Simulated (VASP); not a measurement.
# SiO2 (P1) in VASP: notebook

Runs on SiO2. Level: r2SCAN. Tasks: single point.

Everything below comes from runs of VASP 6.6.1. Logs are shortened: lines on timing, memory, paths and dates and some standing lists are left out, and cuts for length are marked.

## (1) The cell of the first run

The typed cell holds 6 atoms: a = 5.063 Å, b = 5.063 Å, c = 5.063 Å, α = 121.42°, β = 121.42°, γ = 87.56°.

## (2) Single point, r2SCAN

Contents of POSCAR:

```
SiO2
1.0
   -2.4772900000      2.4772900000      3.6556710000
    2.4772900000     -2.4772900000      3.6556710000
    2.4772900000      2.4772900000     -3.6556710000
Si O
2 4
Direct
    0.0184710000     -0.0052360000      0.0031190000
    0.7511570000      0.2565980000      0.4889240000
    0.3717230000      0.2158500000      0.3382970000
    0.9651200000      0.6209520000      0.8445200000
    0.7710510000      0.1283340000      0.1488890000
    0.8497380000      0.0376200000      0.6501180000
```

Contents of INCAR.step1:

```
ALGO     = Normal         # electronic algorithm
EDIFF    = 1E-5           # SCF threshold, eV
ENCUT    = 660            # plane-wave cutoff, eV
GGA      = PE             # functional
GGA_COMPAT= False        
ISMEAR   = 0              # smearing method
LASPH    = True           # aspherical terms in the spheres
LCHARG   = False          # write CHGCAR
LREAL    = False          # projectors in reciprocal space
LWAVE    = True           # write WAVECAR
NBANDS   = 25             # bands
NELM     = 120            # most SCF steps
PREC     = Accurate       # precision mode
SIGMA    = 0.01           # smearing width, eV
```

Contents of INCAR.step2:

```
ALGO     = Normal         # electronic algorithm
EDIFF    = 1E-6           # SCF threshold, eV
ENCUT    = 660            # plane-wave cutoff, eV
GGA_COMPAT= False        
ISIF     = 2              # what is computed and relaxed
ISMEAR   = 0              # smearing method
ISTART   = 1            
LASPH    = True           # aspherical terms in the spheres
LCHARG   = False          # write CHGCAR
LMIXTAU  = True         
LREAL    = False          # projectors in reciprocal space
LWAVE    = False          # write WAVECAR
METAGGA  = R2SCAN         # meta-GGA
NBANDS   = 25             # bands
NELM     = 120            # most SCF steps
PREC     = Accurate       # precision mode
SIGMA    = 0.01           # smearing width, eV
```

Contents of KPOINTS:

```
k-points
0
Gamma
  1 1 1
```

Potentials or basis: VASP PAW PBE potentials, release 64 (Si, O).

Launch:

```
cat potpaw_PBE.64/Si/POTCAR potpaw_PBE.64/O/POTCAR > POTCAR
cp INCAR.step1 INCAR
mpirun -np 1 vasp_gam > vasp.out
cp INCAR.step2 INCAR
mpirun -np 1 vasp_gam > vasp.out
```

OUTCAR:

```text
EDIFF = 1E-6
   ENCUT = 660
   ISIF = 2
   ISMEAR = 0
   ISTART = 1
   LASPH = True
   LREAL = False
   METAGGA = R2SCAN
   NELM = 120
   PREC = Accurate

 ion  position               nearest neighbor table
   1  0.018  0.995  0.003-   3 1.54   4 1.59   6 1.66   5 1.72   2 3.01   2 3.03   2 3.09
   2  0.751  0.257  0.489-   5 1.55   4 1.58   6 1.62   3 1.63   1 3.01   1 3.03   1 3.09
   3  0.372  0.216  0.338-   1 1.54   2 1.63
   4  0.965  0.621  0.845-   2 1.58   1 1.59
   5  0.771  0.128  0.149-   2 1.55   1 1.72
   6  0.850  0.038  0.650-   2 1.62   1 1.66

  LATTYP: Found a body centered tetragonal cell.
 ALAT       =     4.9545800000
 C/A-ratio  =     1.4756734173

  Lattice vectors:

 A1 = (  -2.4772900000,   2.4772900000,   3.6556710000)
 A2 = (   2.4772900000,  -2.4772900000,   3.6556710000)
 A3 = (   2.4772900000,   2.4772900000,  -3.6556710000)

Analysis of symmetry for initial positions (statically):
=====================================================================
 Subroutine PRICEL returns:
 Original cell was already a primitive cell.

 Routine SETGRP: Setting up the symmetry group for a
 body centered tetragonal supercell.

 Subroutine GETGRP returns: Found  1 space group operations
 (whereof  1 operations were pure point group operations)
 out of a pool of 16 trial point group operations.

The static configuration has the point symmetry C_1 .

Analysis of symmetry for dynamics (positions and initial velocities):
=====================================================================
 Subroutine PRICEL returns:
 Original cell was already a primitive cell.

 Routine SETGRP: Setting up the symmetry group for a
 body centered tetragonal supercell.

 Subroutine GETGRP returns: Found  1 space group operations
 (whereof  1 operations were pure point group operations)
 out of a pool of 16 trial point group operations.

The dynamic configuration has the point symmetry C_1 .

 Subroutine INISYM returns: Found  1 space group operations
 (whereof  1 operations are pure point group operations),
 and found     1 'primitive' translations

----------------------------------------------------------------------------------------

                                     Primitive cell

  volume of cell :      89.7389

  direct lattice vectors                    reciprocal lattice vectors
    -2.477290000  2.477290000  3.655671000     0.000000000  0.201833455  0.136773796
     2.477290000 -2.477290000  3.655671000     0.201833455  0.000000000  0.136773796
     2.477290000  2.477290000 -3.655671000     0.201833455  0.201833455  0.000000000

  length of vectors
     5.063384436  5.063384436  5.063384436     0.243811023  0.243811023  0.285435610

  position of ions in fractional coordinates (direct lattice)
     0.018471000  0.994764000  0.003119000
     0.751157000  0.256598000  0.488924000
     0.371723000  0.215850000  0.338297000
     0.965120000  0.620952000  0.844520000
     0.771051000  0.128334000  0.148889000
     0.849738000  0.037620000  0.650118000

  ion indices of the primitive-cell ions
   primitive index   ion index
                 1           1
                 2           2
                 3           3
                 4           4
                 5           5
                 6           6

----------------------------------------------------------------------------------------

 KPOINTS: k-points

Automatic generation of k-mesh.
 Grid dimensions read from file:
 generate k-points for:    1    1    1

 Generating k-lattice:

  Cartesian coordinates                     Fractional coordinates (reciprocal lattice)
     0.000000000  0.201833455  0.136773796     1.000000000  0.000000000  0.000000000
     0.201833455  0.000000000  0.136773796     0.000000000  1.000000000  0.000000000
     0.201833455  0.201833455  0.000000000     0.000000000  0.000000000  1.000000000

  Length of vectors
     0.243811023  0.243811023  0.285435610

  Shift w.r.t. Gamma in fractional coordinates (k-lattice)
     0.000000000  0.000000000  0.000000000

 Subroutine IBZKPT returns following result:
 ===========================================

 Found      1 irreducible k-points:

 Following reciprocal coordinates:
            Coordinates               Weight
  0.000000  0.000000  0.000000      1.000000
   k-points           NKPTS =      1   k-points in BZ     NKDIM =      1   number of bands    NBANDS=     25
   number of dos      NEDOS =    301   number of ions     NIONS =      6
   total plane-waves  NPLWV =  74088
   dimension x,y,z NGX =    42 NGY =   42 NGZ =   42
   dimension x,y,z NGXF=    84 NGYF=   84 NGZF=   84
   ions per type =               2   4
   NGX,Y,Z   is equivalent  to a cutoff of  13.79, 13.79, 13.79 a.u.
   NGXF,Y,Z  is equivalent  to a cutoff of  27.58, 27.58, 27.58 a.u.
 SYSTEM =  unknown system
   PREC   = accura    normal or accurate (medium, high low for compatibility)
   ISTART =      1    job   : 0-new  1-cont  2-samecut
   ICHARG =      0    charge: 1-file 2-atom 10-const
   ISPIN  =      1    spin polarized calculation?
   LNONCOLLINEAR =      F non collinear calculations
   LSORBIT =      F    spin-orbit coupling
   LASPH  =      T    aspherical Exc in radial PAW
   ENCUT  =  660.0 eV  48.51 Ry    6.96 a.u.  10.61 10.61 10.61*2*pi/ulx,y,z
   NELM   =    120;   NELMIN=  2; NELMDL=  0     # of ELM steps
   EDIFF  = 0.1E-05   stopping-criterion for ELM
   LREAL  =      F    real-space projection
   EDIFFG = 0.1E-04   stopping-criterion for IOM
   NSW    =      0    number of steps for IOM
   IBRION =     -1    ionic relax: 0-MD 1-quasi-New 2-CG
   NFREE  =      0    steps in history (QN), initial steepest desc. (CG)
   ISIF   =      2    stress and relaxation
   ISYM   =      2    0-nonsym 1-usesym 2-fastsym
   POTIM  = 0.5000    time-step for ionic-motion
   TEBEG  =    0.0;   TEEND  =   0.0 temperature during run
   PSTRESS=    0.0 pullay stress
   NELECT =      32.0000    total number of electrons
   NUPDOWN=      -1.0000    fix difference up-down
   EMIN   =  10.00;   EMAX   =-10.00  energy-range for DOS
   EFERMI =   0.00;   METHOD = LEGACY
   ISMEAR =     0;   SIGMA  =   0.01  broadening in eV -4-tet -1-fermi 0-gaus
   EFERMI_NEDOS =   21; number of points for ismear=-14 and -15
   IALGO  =     38    algorithm
   IMIX   =      4    mixing-type and parameters
     AMIX     =   0.40;   BMIX     =  1.00
     AMIX_MAG =   1.60;   BMIX_MAG =  1.00
  volume/ion in A,a.u.               =      14.96       100.93
  Fermi-wavevector in a.u.,A,eV,Ry     =   1.160908  2.193798 18.336680  1.347708
  Thomas-Fermi vector in A             =   2.297486
   LORBIT       =      0    0 simple, 1 ext, 2 COOP (PROOUT), +10 PAW based schemes
   METAGGA = R2SCAN    functional components
   LHFCALC =     F    Hartree Fock is set to
   AEXX    =    0.0000 exact exchange contribution
   IVDW    =     0    specifies the selected vdW correction
   LEPSILON=     F    determine dielectric tensor
   LRPA    =     F    only Hartree local field effects (RPA)
 non-spin polarized calculation
 Gauss-broadening in eV      SIGMA  =   0.01
  energy-cutoff  :      660.00
  volume of cell :       89.74
 maximum number of plane-waves:      1740
 NGX is ok and might be reduce to    42
   NGX = 21   NGY = 21   NGZ = 21

 number of electron      31.9999998 magnetization

 Free energy of the ion-electron system (eV)
  ---------------------------------------------------
  ext. energy  EPLUGINS =         0.00000000
  ---------------------------------------------------
  free energy    TOTEN  =       -57.13889795 eV

  energy without entropy =      -57.13889795  energy(sigma->0) =      -57.13889795

 E-fermi :  -0.3501     XC(G=0):  -8.4839

 val. band max:       -0.4071401389   @ k =   0.0000   0.0000   0.0000
 cond. band min:       5.7274036888   @ k =   0.0000   0.0000   0.0000
 fundamental gap:      6.1345438277
 Fermi energy:        -0.3501045917

 k-point     1 :       0.0000    0.0000    0.0000
  band No.  band energies     occupation
      1     -21.0341      2.00000
      2     -19.2952      2.00000
      3     -18.8126      2.00000
      4     -18.2934      2.00000
      5     -10.0969      2.00000
      6      -6.5059      2.00000
      7      -6.2652      2.00000
      8      -5.9141      2.00000
      9      -3.3238      2.00000
     10      -2.9724      2.00000
     11      -2.4817      2.00000
     12      -2.2993      2.00000
     13      -2.1845      2.00000
     14      -1.2298      2.00000
     15      -0.5961      2.00000
     16      -0.4071      2.00000
     17       5.7274      0.00000
     18       8.8162      0.00000
     19      10.6068      0.00000
     20      10.7974      0.00000
     21      10.9597      0.00000
     22      11.7360      0.00000
     23      12.6142      0.00000
     24      12.9024      0.00000
     25      13.6028      0.00000

------------------------ aborting loop because EDIFF is reached ----------------------------------------

  FORCE on cell =-STRESS in cart. coord.  units (eV):
  Direction    XX          YY          ZZ          XY          YZ          ZX
  --------------------------------------------------------------------------------------
  -------------------------------------------------------------------------------------
  Total        3.1945193      1.4823536      2.3210948      2.1186166      2.3486217      1.9087325
  in kB       57.0341932     26.4655919     41.4402787     37.8252811     41.9317375     34.0780586
  external PRESSURE =      41.6466879 kB  Pullay stress =       0.0000000 kB

 VOLUME and BASIS-vectors are now :
 -----------------------------------------------------------------------------
  energy-cutoff  :      660.00
  volume of cell :       89.74
      direct lattice vectors                 reciprocal lattice vectors
    -2.477290000  2.477290000  3.655671000     0.000000000  0.201833455  0.136773796
     2.477290000 -2.477290000  3.655671000     0.201833455  0.000000000  0.136773796
     2.477290000  2.477290000 -3.655671000     0.201833455  0.201833455  0.000000000

 POSITION                                       TOTAL-FORCE (eV/Angst)
 -----------------------------------------------------------------------------------
      2.42629     -2.41083      3.69265         1.356049     -4.714119     -1.293785
     -0.01396      2.43637      1.89668         0.120077      0.829520     -2.645618
      0.45192      1.22420      0.91127         2.053980      1.361286      1.476115
      1.23952      2.94472      2.71087         0.726595      1.710007      1.054164
     -1.22336      1.96104      2.74357        -2.293494     -0.878740      1.822345
     -0.40132      3.62238      0.86727        -1.963208      1.692046     -0.413220
 -----------------------------------------------------------------------------------
    total drift:                                0.000255      0.000221      0.000691

  FREE ENERGIE OF THE ION-ELECTRON SYSTEM (eV)
  ---------------------------------------------------
  free  energy   TOTEN  =       -57.1388979498 eV

  energy  without entropy=      -57.1388979498  energy(sigma->0) =      -57.13889795
```

Run time: 72 s. Hardware: 1 thread of Intel Xeon 8259CL, shared host; peak memory 0.25 GiB.

What came out:

* Free energy: -57.1389 eV
* Pressure: 4.2 GPa
* Largest force: 5.073 eV/Å

Forces in eV/Å, atoms in the order of the input:
```
Si   1.356 -4.714 -1.294
Si   0.120  0.830 -2.646
O    2.054  1.361  1.476
O    0.727  1.710  1.054
O   -2.293 -0.879  1.822
O   -1.963  1.692 -0.413
```

Caveat: the k points lie up to 1.53 Å⁻¹ apart, too coarse for converged energies, forces and pressures; the PAW data sets were made with another functional, which shifts forces and pressure a little.

## (3) Single point, r2SCAN

POSCAR is that of step 2.

Contents of INCAR.step1:

```
SYSTEM = SiO2
ALGO = Normal
EDIFF = 1E-5
ENCUT = 660
GGA = PE
GGA_COMPAT = .FALSE.
ISMEAR = 0
LASPH = .TRUE.
LCHARG = .FALSE.
LREAL = .FALSE.
LWAVE = .TRUE.
NBANDS = 25
NELM = 120
PREC = Accurate
SIGMA = 0.01
```

Contents of INCAR.step2:

```
SYSTEM = SiO2
ALGO = Normal
EDIFF = 1E-6
ENCUT = 660
GGA_COMPAT = .FALSE.
ISIF = 2
ISMEAR = 0
ISTART = 1
LASPH = .TRUE.
LCHARG = .FALSE.
LMIXTAU = .TRUE.
LREAL = .FALSE.
LWAVE = .FALSE.
METAGGA = R2SCAN
NBANDS = 25
NELM = 120
PREC = Accurate
SIGMA = 0.01
```

Contents of KPOINTS:

```
k-points
0
G
  1 1 1
  0 0 0
```

Potentials or basis: VASP PAW PBE potentials, release 64 (Si, O).

Launch:

```
cat potpaw_PBE.64/Si/POTCAR potpaw_PBE.64/O/POTCAR > POTCAR
cp INCAR.step1 INCAR
mpirun -np 1 vasp_gam > vasp.out
cp INCAR.step2 INCAR
mpirun -np 1 vasp_gam > vasp.out
```

Wall time 73 s (1 thread of Intel Xeon 8259CL, shared host); peak memory 0.25 GiB.

The run converged. Its results:

- Free energy: -57.1389 eV
- Pressure: 4.2 GPa
- Largest force: 5.073 eV/Å

Forces in eV/Å, atoms in the order of the input:
```
Si   1.356 -4.714 -1.294
Si   0.120  0.830 -2.646
O    2.054  1.361  1.476
O    0.727  1.710  1.054
O   -2.293 -0.879  1.822
O   -1.963  1.692 -0.413
```

Stress tensor (GPa, compression positive):
```
5.70 3.78 3.41
3.78 2.65 4.19
3.41 4.19 4.14
```

Levels at points of the mesh, in eV from the Fermi level:
```
           k point  band 12  band 13  band 14  band 15  band 16  band 17  band 18  band 19  band 20  band 21
(0.00, 0.00, 0.00)    -1.95    -1.83    -0.88    -0.25    -0.06     6.08     9.17    10.96    11.15    11.31
```

Caveat: the k points lie up to 1.53 Å⁻¹ apart, too coarse for converged energies, forces and pressures; the PAW data sets were made with another functional, which shifts forces and pressure a little.
